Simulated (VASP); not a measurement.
# PrScO in VASP: further runs, part 2 of 2

VASP 6.6.1. The steps go on from the part before.

### Step 3. Relaxation of cell and atoms, PBE

This run uses another cell than the first one, of 20.25 Å³/atom.

INCAR

```
PREC     = Accurate       # precision mode
ENCUT    = 600            # plane-wave cutoff, eV
EDIFF    = 1E-7           # SCF threshold, eV
ISMEAR   = 0              # smearing method
SIGMA    = 0.2            # smearing width, eV
LREAL    = False          # projectors in reciprocal space
LASPH    = True           # aspherical terms in the spheres
NELM     = 200            # most SCF steps
ALGO     = Normal         # electronic algorithm
ISIF     = 3              # what is computed and relaxed
LWAVE    = False          # write WAVECAR
LCHARG   = False          # write CHGCAR
GGA      = PE             # functional
IBRION   = 2              # ionic algorithm
NSW      = 36             # ionic steps
EDIFFG   = -0.08          # ionic threshold
GGA_COMPAT= False        
NELMIN   = 4            
LMAXMIX  = 6              # l up to which the mixer works
```

KPOINTS

```
Automatic mesh
0
Gamma
  6 6 5
```

POSCAR

```
PrScO
1.0
    4.0900156300      0.0000000000      0.0000000000
   -2.0450078200      3.5420574400      0.0000000000
    0.0000000000      0.0000000000      4.1930733300
Pr Sc O
1 1 1
Direct
    0.0000000000      0.0000000000      0.0000000000
    0.6666666700      0.3333333300      0.5000000000
    0.3333333300      0.6666666700      0.5000000000
```

Potentials or basis: VASP PAW PBE potentials, release 64 (Pr_3, Sc_sv, O), 4f in core.

Started as:

```console
$ cat potpaw_PBE.64/Pr_3/POTCAR potpaw_PBE.64/Sc_sv/POTCAR potpaw_PBE.64/O/POTCAR > POTCAR
$ mpirun -np 1 vasp_std > vasp.out
```

It took 8.3 min on 1 thread of Intel Xeon Platinum 8259CL at 2.50GHz (Skylake/Cascade Lake), shared host; peak memory 0.23 GiB.

The run converged. Its results:

- Free energy: -20.5398 eV
- Relaxed volume: 21.85 Å³/atom
- Relaxed cell: a = 3.525 Å, b = 3.525 Å, c = 6.090 Å, α = 90.00°, β = 90.00°, γ = 120.00°
- Space group after relaxing (to 0.1 Å): P-6m2 (No. 187)
- Energy gained by relaxing: 609.2 meV/atom
- Ionic steps: 15
- Pressure after relaxing: 0.5 GPa
- Band gap on the k mesh: zero (bands 14 and 15 overlap by 0.27 eV)

Stress tensor (GPa, compression positive):
```
0.56 0.00 0.00
0.00 0.56 0.00
0.00 0.00 0.25
```

Step by step:
```tsv
step	energy change (eV)	largest force (eV/Å)	pressure (GPa)	volume (Å³)
1	0.0000	0.0000	-1.94	60.75
2	-0.2970	0.0000	1.44	58.48
3	-0.6839	0.0000	22.38	50.57
4	-0.7546	0.0000	14.73	52.69
5	-0.7425	0.0000	18.54	51.55
6	-0.8086	0.0000	18.93	51.68
7	-0.9465	0.0000	20.68	51.99
8	-0.9134	0.0000	26.18	52.27
9	-0.9829	0.0000	23.48	52.21
10	-1.2006	0.0000	19.56	53.91
11	-1.6443	0.0000	9.70	59.21
12	-1.7181	0.0000	-3.83	70.59
13	-1.8077	0.0000	1.35	65.47
14	-1.8159	0.0000	1.11	65.50
15	-1.8275	0.0000	0.45	65.55
```

Final structure:
```xyz
3
Lattice="3.5253 0.0000 0.0000 -1.7626 3.0530 0.0000 0.0000 0.0000 6.0905" Properties=species:S:1:pos:R:3 pbc="T T T"
Pr    0.0000    0.0000    0.0000
Sc    1.7626    1.0177    3.0452
O     0.0000    2.0353    3.0452
```

Levels at points of the mesh, in eV from the Fermi level:
```tsv
k point	band 11	band 12	band 13	band 14	band 15	band 16	band 17	band 18
(0.00, 0.00, 0.00)	-6.03	-4.95	-3.26	-0.78	1.74	1.74	1.97	1.97
(0.50, 0.00, 0.00)	-5.31	-4.92	-1.66	-0.28	0.12	1.12	1.12	1.79
```

Caveat: a cell axis changed by over 15 % at a fixed basis, so the end point is rough; spin-orbit coupling is left out, which moves the levels of the heavy elements; the 4f electrons are frozen in the core, so they carry no moment and show no levels; the run has no spin polarisation. With open d or f shells a metallic result of PBE can be an artefact of self-interaction; +U or a hybrid may open a gap.

### Step 4. Single point, PBE

INCAR

```
PREC = Accurate ; ENCUT = 600
EDIFF = 1E-6 ; ISMEAR = 0
SIGMA = 0.2 ; LREAL = False
LASPH = True ; NELM = 200
ALGO = Normal ; ISIF = 2
LWAVE = False ; LCHARG = False
GGA = PE ; NBANDS = 37
GGA_COMPAT = False ; LMAXMIX = 6
```

KPOINTS

```
Automatic mesh
0
Gamma
  6 6 2
```

POSCAR

```
PrScO
1.0
    0.0000000000      1.7875647682      3.0960716467
    0.0000000000      1.7875647682     -3.0960716467
  -11.4544875912      0.0000000000      0.0000000000
Pr Sc O
2 2 2
Direct
    0.0420319208      0.9579680792      0.0000000000
    0.0420319208      0.9579680792      0.5000000000
    0.7081727685      0.2918272315      0.7500000000
    0.7081727685      0.2918272315      0.2500000000
    0.0415005355      0.9584994645      0.7500000000
    0.0415005355      0.9584994645      0.2500000000
```

Potentials or basis: VASP PAW PBE potentials, release 64 (Pr_3, Sc_sv, O), 4f in core.

Started as:

```console
$ cat potpaw_PBE.64/Pr_3/POTCAR potpaw_PBE.64/Sc_sv/POTCAR potpaw_PBE.64/O/POTCAR > POTCAR
$ mpirun -np 1 vasp_std > vasp.out
```

OUTCAR:

```text
PREC = Accurate
   ENCUT = 600
   EDIFF = 1E-6
   ISMEAR = 0
   LREAL = False
   LASPH = True
   NELM = 200
   ISIF = 2
   GGA = PE

 ion  position               nearest neighbor table
   1  0.042  0.958  0.000-   5 2.86   6 2.86   3 3.53   4 3.53   3 3.53   4 3.53   3 3.53   4 3.53

   2  0.042  0.958  0.500-   5 2.86   6 2.86   3 3.53   4 3.53   3 3.53   4 3.53   3 3.53   4 3.53

   3  0.708  0.292  0.750-   5 2.06   5 2.06   5 2.06   2 3.53   1 3.53   2 3.53   1 3.53   1 3.53
                             2 3.53
   4  0.708  0.292  0.250-   6 2.06   6 2.06   6 2.06   2 3.53   1 3.53   2 3.53   1 3.53   1 3.53
                             2 3.53
   5  0.042  0.958  0.750-   3 2.06   3 2.06   3 2.06   1 2.86   2 2.86
   6  0.042  0.958  0.250-   4 2.06   4 2.06   4 2.06   1 2.86   2 2.86

  LATTYP: Found a base centered orthorhombic cell.
 ALAT       =     3.5751295364
 B/A-ratio  =     1.7320052967
 C/A-ratio  =     3.2039363818

  Lattice vectors:

 A1 = (   0.0000000000,   1.7875647682,   3.0960716467)
 A2 = (   0.0000000000,   1.7875647682,  -3.0960716467)
 A3 = ( -11.4544875912,   0.0000000000,   0.0000000000)

[... 205 lines left out ...]
 fundamental gap:      0.0920800440
 Fermi energy:         4.4830333465

 k-point     1 :       0.0000    0.0000    0.0000
  band No.  band energies     occupation
      1     -45.4620      2.00000
      2     -45.4620      2.00000
      3     -31.8062      2.00000
      4     -31.8056      2.00000
      5     -24.0992      2.00000
      6     -24.0992      2.00000
[... 949 lines left out ...]
     36       7.2189      0.00000
     37       7.5975      0.00000

 [... further k-points ...]

------------------------ aborting loop because EDIFF is reached ----------------------------------------

  FORCE on cell =-STRESS in cart. coord.  units (eV):
  Direction    XX          YY          ZZ          XY          YZ          ZX
  --------------------------------------------------------------------------------------
  -------------------------------------------------------------------------------------
  Total        0.0304793      0.5780973      0.5559265      0.0000000      0.0000000      0.0000000
  in kB        0.3851566      7.3052156      7.0250513      0.0000000      0.0000000      0.0000000
  external PRESSURE =       4.9051412 kB  Pullay stress =       0.0000000 kB

 VOLUME and BASIS-vectors are now :
 -----------------------------------------------------------------------------
  energy-cutoff  :      600.00
  volume of cell :      126.79
      direct lattice vectors                 reciprocal lattice vectors
     0.000000000  1.787564768  3.096071647     0.000000000  0.279710145  0.161494971
     0.000000000  1.787564768 -3.096071647     0.000000000  0.279710145 -0.161494971
   -11.454487591  0.000000000  0.000000000    -0.087302028  0.000000000  0.000000000

 POSITION                                       TOTAL-FORCE (eV/Angst)
 -----------------------------------------------------------------------------------
      0.00000      1.78756     -2.83580         0.000000      0.000000     -0.007256
     -5.72724      1.78756     -2.83580         0.000000      0.000000     -0.007256
     -8.59087      1.78756      1.28904         0.000000      0.000000      0.001831
     -2.86362      1.78756      1.28904         0.000000      0.000000      0.001831
     -8.59087      1.78756     -2.83909        -0.000000      0.000000      0.005425
     -2.86362      1.78756     -2.83909         0.000000      0.000000      0.005425
 -----------------------------------------------------------------------------------
    total drift:                                0.000000      0.000000     -0.000036

  FREE ENERGIE OF THE ION-ELECTRON SYSTEM (eV)
  ---------------------------------------------------
  free  energy   TOTEN  =       -43.2382822343 eV

  energy  without entropy=      -43.1434370118  energy(sigma->0) =      -43.19085962
```

Run time: 2.1 min. Hardware: 1 thread of Intel Xeon 6975P-C (Granite Rapids), shared host; peak memory 0.35 GiB.

What came out:

| Quantity | Value |
| --- | --- |
| Free energy | -43.2383 eV |
| Pressure | 0.5 GPa |
| Largest force | 0.007 eV/Å |
| Band gap on the k mesh | zero (bands 28 and 29 overlap by 0.81 eV) |

Forces in eV/Å, atoms in the order of the input:
```
Pr   0.000  0.000 -0.007
Pr   0.000  0.000 -0.007
Sc   0.000  0.000  0.002
Sc   0.000  0.000  0.002
O    0.000  0.000  0.005
O    0.000  0.000  0.005
```

Levels at points of the mesh, in eV from the Fermi level:
```
           k point  band 26  band 27  band 28  band 29  band 30  band 31
(0.00, 0.00, 0.00)    -2.34    -0.44     0.41     1.21     1.21     1.76
(0.50, 0.00, 0.00)    -1.38    -1.31    -1.14     0.47     0.88     1.28
(0.50, 0.50, 0.00)    -1.38    -1.31    -1.14     0.47     0.88     1.28
(0.00, 0.00, 0.50)    -2.81     0.08     0.08     1.36     1.36     1.36
(0.50, 0.00, 0.50)    -1.62    -1.09    -1.09     0.79     0.79     1.18
(0.50, 0.50, 0.50)    -1.62    -1.09    -1.09     0.79     0.79     1.18
```

Caveat: spin-orbit coupling is left out, which moves the levels of the heavy elements; the 4f electrons are frozen in the core, so they carry no moment and show no levels; the run has no spin polarisation. With open d or f shells a metallic result of PBE can be an artefact of self-interaction; +U or a hybrid may open a gap.

### Step 5. Summary

```csv
task,spin,cell,k mesh,smearing,gap on the mesh (eV),pressure (GPa),largest force (eV/Å)
single point,collinear,"a = 5.685, b = 3.602, c = 3.602 Å, angles 58.7, 90.0, 90.0°, 3 atoms, atomic positions A",4 × 6 × 6,gaussian 0.1 eV,none,0.7,0.02
relaxation of cell and atoms,off,"relaxed from a = 4.090, b = 4.090, c = 4.193 Å, angles 90.0, 90.0, 120.0°, 3 atoms, atomic positions B",6 × 6 × 5,gaussian 0.2 eV,none,0.5,-
single point,off,"a = 3.575, b = 3.575, c = 11.454 Å, angles 90.0, 90.0, 120.0°, 6 atoms, atomic positions C",6 × 6 × 2,gaussian 0.2 eV,none,0.5,0.01
```

Alike in all rows: level PBE; potentials or basis VASP PAW PBE potentials, release 64 (Pr_3, Sc_sv, O), 4f in core; cutoff (eV) 600.

Caveats: spin-orbit coupling is left out, which moves the levels of the heavy elements; the 4f electrons are frozen in the core, so they carry no moment and show no levels; the magnetic or orbital state may not be the lowest (at least some runs); the moments typed at the start vanished in this run (at least some runs); a cell axis changed by over 15 % at a fixed basis, so the end point is rough (at least some runs).

Absolute energies hang on the potentials; compare differences alone.

The gap in the log of VASP goes by the Fermi energy; the results here count the filled bands.